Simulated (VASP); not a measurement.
# HBr (Cmc2_1) in VASP: further runs, part 3 of 3

VASP 6.6.1. The steps go on from the part before.

## Step 6: Single point, PBEsol

This run uses another cell than the first one, of 22.74 Å³/atom.

The input, INCAR:

```
SYSTEM = HBr
PREC = Accurate
ENCUT = 500
EDIFF = 1E-6
ISMEAR = 0
SIGMA = 0.02
LREAL = .False.
LASPH = .True.
NELM = 120
ALGO = Normal
ISIF = 2
LWAVE = .False.
LCHARG = .False.
GGA = PS
NBANDS = 16
GGA_COMPAT = .False.
```

The input, KPOINTS:

```
regular mesh
0
Gamma
  6 6 4
  0 0 0
```

The input, POSCAR:

```
HBr
1.0
    3.2980195477     -2.6544407117      0.0000000000
    3.2980195477      2.6544407117      0.0000000000
    0.0000000000      0.0000000000      5.1960693061
H Br
2 2
Direct
    0.9603556492      0.0396443508      0.8074518431
    0.0396443508      0.9603556492      0.3074518431
    0.7630333396      0.2369666604      0.0135481569
    0.2369666604      0.7630333396      0.5135481569
```

Potentials or basis: VASP PAW PBE potentials, release 64 (H, Br).

Command:

```sh
$ cat potpaw_PBE.64/H/POTCAR potpaw_PBE.64/Br/POTCAR > POTCAR
$ mpirun -np 1 vasp_std > vasp.out
```

OUTCAR:

```text
SYSTEM = HBr
   PREC = Accurate
   ENCUT = 500
   EDIFF = 1E-6
   ISMEAR = 0
   LREAL = .False.
   LASPH = .True.
   NELM = 120
   ISIF = 2
   GGA = PS

 ion  position               nearest neighbor table
   1  0.960  0.040  0.807-   3 1.50
   2  0.040  0.960  0.307-   4 1.50
   3  0.763  0.237  0.014-   1 1.50
   4  0.237  0.763  0.514-   2 1.50

  LATTYP: Found a base centered orthorhombic cell.
 ALAT       =     5.3088814234
 B/A-ratio  =     1.2424536488
 C/A-ratio  =     0.9787503038

  Lattice vectors:

 A1 = (  -3.2980195477,  -2.6544407117,   0.0000000000)
 A2 = (   3.2980195477,  -2.6544407117,   0.0000000000)
 A3 = (   0.0000000000,   0.0000000000,   5.1960693061)

Analysis of symmetry for initial positions (statically):
=====================================================================
 Subroutine PRICEL returns:
 Original cell was already a primitive cell.

 Routine SETGRP: Setting up the symmetry group for a
 base centered orthorhombic supercell.

 Subroutine GETGRP returns: Found  4 space group operations
 (whereof  2 operations were pure point group operations)
 out of a pool of  8 trial point group operations.

The static configuration has the point symmetry C_1h.
 The point group associated with its full space group is C_2v.

Analysis of symmetry for dynamics (positions and initial velocities):
=====================================================================
 Subroutine PRICEL returns:
 Original cell was already a primitive cell.

 Routine SETGRP: Setting up the symmetry group for a
 base centered orthorhombic supercell.

 Subroutine GETGRP returns: Found  4 space group operations
 (whereof  2 operations were pure point group operations)
 out of a pool of  8 trial point group operations.

The dynamic configuration has the point symmetry C_1h.
 The point group associated with its full space group is C_2v.

 Subroutine INISYM returns: Found  4 space group operations
[... 121 lines left out ...]
     AMIX_MAG =   1.60;   BMIX_MAG =  1.00
  volume/ion in A,a.u.               =      22.74       153.49
  Fermi-wavevector in a.u.,A,eV,Ry     =   0.917215  1.733285 11.446352  0.841283
  Thomas-Fermi vector in A             =   2.042158
   LORBIT       =      0    0 simple, 1 ext, 2 COOP (PROOUT), +10 PAW based schemes
   GGA     = PS    functional components
   LHFCALC =     F    Hartree Fock is set to
   AEXX    =    0.0000 exact exchange contribution
   IVDW    =     0    specifies the selected vdW correction
   LEPSILON=     F    determine dielectric tensor
   LRPA    =     F    only Hartree local field effects (RPA)
 non-spin polarized calculation
 Gauss-broadening in eV      SIGMA  =   0.02
  energy-cutoff  :      500.00
  volume of cell :       90.98
 maximum number of plane-waves:      2330
   NGX = 15   NGY = 15   NGZ = 19

 number of electron      16.0000004 magnetization

 Free energy of the ion-electron system (eV)
  ---------------------------------------------------
  ext. energy  EPLUGINS =         0.00000000
  ---------------------------------------------------
  free energy    TOTEN  =       -11.28401176 eV

  energy without entropy =      -11.28401176  energy(sigma->0) =      -11.28401176

 E-fermi :  -1.9406     XC(G=0):  -7.3635

 val. band max:       -2.0698060161   @ k =   0.0000   0.0000   0.0000
 cond. band min:       2.7031931872   @ k =   0.0000   0.0000   0.0000
 fundamental gap:      4.7729992034
 Fermi energy:        -1.9406370764

 k-point     1 :       0.0000    0.0000    0.0000
  band No.  band energies     occupation
      1     -16.1783      2.00000
      2     -15.2491      2.00000
      3      -6.8348      2.00000
      4      -5.8804      2.00000
      5      -2.4199      2.00000
      6      -2.3975      2.00000
[... 433 lines left out ...]
      3      -6.5721      2.00000
      4      -6.1981      2.00000
      5      -3.6242      2.00000
      6      -3.0797      2.00000
[... 8 lines left out ...]
     15       9.8474      0.00000
     16      11.2952      0.00000

 [... further k-points ...]

------------------------ aborting loop because EDIFF is reached ----------------------------------------

  FORCE on cell =-STRESS in cart. coord.  units (eV):
  Direction    XX          YY          ZZ          XY          YZ          ZX
  --------------------------------------------------------------------------------------
  -------------------------------------------------------------------------------------
  Total       -0.0183957     -0.0051404     -0.0036153      0.0000000      0.0000000      0.0000000
  in kB       -0.3239624     -0.0905264     -0.0636692      0.0000000      0.0000000      0.0000000
  external PRESSURE =      -0.1593860 kB  Pullay stress =       0.0000000 kB

 VOLUME and BASIS-vectors are now :
 -----------------------------------------------------------------------------
  energy-cutoff  :      500.00
  volume of cell :       90.98
      direct lattice vectors                 reciprocal lattice vectors
     3.298019548 -2.654440712  0.000000000     0.151606136 -0.188363597  0.000000000
     3.298019548  2.654440712  0.000000000     0.151606136  0.188363597  0.000000000
     0.000000000  0.000000000  5.196069306     0.000000000  0.000000000  0.192453168

 POSITION                                       TOTAL-FORCE (eV/Angst)
 -----------------------------------------------------------------------------------
      3.29802     -2.44397      4.19558         0.000000     -0.012455     -0.012076
      3.29802      2.44397      1.59754         0.000000      0.012455     -0.012076
      3.29802     -1.39641      0.07040         0.000000      0.013798      0.012076
      3.29802      1.39641      2.66843         0.000000     -0.013798      0.012076
 -----------------------------------------------------------------------------------
    total drift:                               -0.000000      0.000000     -0.000581

  FREE ENERGIE OF THE ION-ELECTRON SYSTEM (eV)
  ---------------------------------------------------
  free  energy   TOTEN  =       -11.2840117587 eV

  energy  without entropy=      -11.2840117587  energy(sigma->0) =      -11.28401176
```

stdout:

```text
POSCAR found type information on POSCAR H Br
 POSCAR found :  2 types and       4 ions
 scaLAPACK will be used
 -----------------------------------------------------------------------------
|                                                                             |
|                                                                             |
|     You enforced a specific xc type in the INCAR file but a different       |
|     I HOPE YOU KNOW WHAT YOU ARE DOING!                                     |
|                                                                             |
 -----------------------------------------------------------------------------

 LDA part: xc-table for (Slater+PW92), standard interpolation
 POSCAR, INCAR and KPOINTS ok, starting setup
 FFT: planning ... GRIDC
 FFT: planning ... GRID_SOFT
 FFT: planning ... GRID
 WAVECAR not read
 entering main loop
```

Run time: 28 s. Hardware: 1 thread of Intel Xeon (Emerald Rapids), shared host; peak memory 0.21 GiB.

What came out:

| Item | Value |
| --- | --- |
| Free energy | -11.2840 eV |
| Pressure | 0.0 GPa |
| Largest force | 0.018 eV/Å |
| Band gap on the k mesh | 4.77 eV |

Forces in eV/Å, atoms in the order of the input:
```
H    0.000 -0.012 -0.012
H    0.000  0.012 -0.012
Br   0.000  0.014  0.012
Br   0.000 -0.014  0.012
```

Caveat: this functional lacks dispersion, which holds the molecules together, so the pressure and a relaxed volume are unreliable; the PAW data sets were made with another functional, which shifts forces and pressure a little. As with any semilocal functional, this PBEsol gap is likely too small.

## Step 7: Overview

```csv
task,cell,smearing,gap on the mesh (eV),pressure (GPa),relaxed volume (Å³/atom),largest force (eV/Å)
single point,"a = 4.110, b = 4.110, c = 5.165 Å, angles 90.0, 90.0, 78.6°, 4 atoms, atomic positions A",gaussian 0.02 eV,4.68,0.2,-,0.03
relaxation of cell and atoms,"relaxed from a = 4.094, b = 4.094, c = 5.614 Å, angles 90.0, 90.0, 83.3°, 4 atoms, atomic positions B",gaussian 0.1 eV,4.70,0.3,21.22,0.04
relaxation of shape and atoms at fixed volume,"relaxed from a = 4.129, b = 4.129, c = 5.125 Å, angles 90.0, 90.0, 78.1°, 4 atoms, atomic positions C",gaussian 0.02 eV,4.71,0.2,21.38,0.01
single point,"a = 4.173, b = 4.173, c = 5.179 Å, angles 90.0, 90.0, 78.1°, 4 atoms, atomic positions C",gaussian 0.02 eV,4.73,0.1,-,0.02
single point,"a = 4.234, b = 4.234, c = 5.196 Å, angles 90.0, 90.0, 77.7°, 4 atoms, atomic positions D",gaussian 0.02 eV,4.77,0.0,-,0.02
```

Alike in all rows: level PBEsol; potentials or basis VASP PAW PBE potentials, release 64 (H, Br); no spin polarisation; k mesh 6 × 6 × 4; cutoff (eV) 500.

Caveats: this functional lacks dispersion, which holds the molecules together, so the pressure and a relaxed volume are unreliable; the PAW data sets were made with another functional, which shifts forces and pressure a little; the relaxation stopped at a loose force limit of 0.05 eV/Å, so its end isn't a converged minimum (at least some runs).

Absolute energies hang on the potentials; compare differences alone.
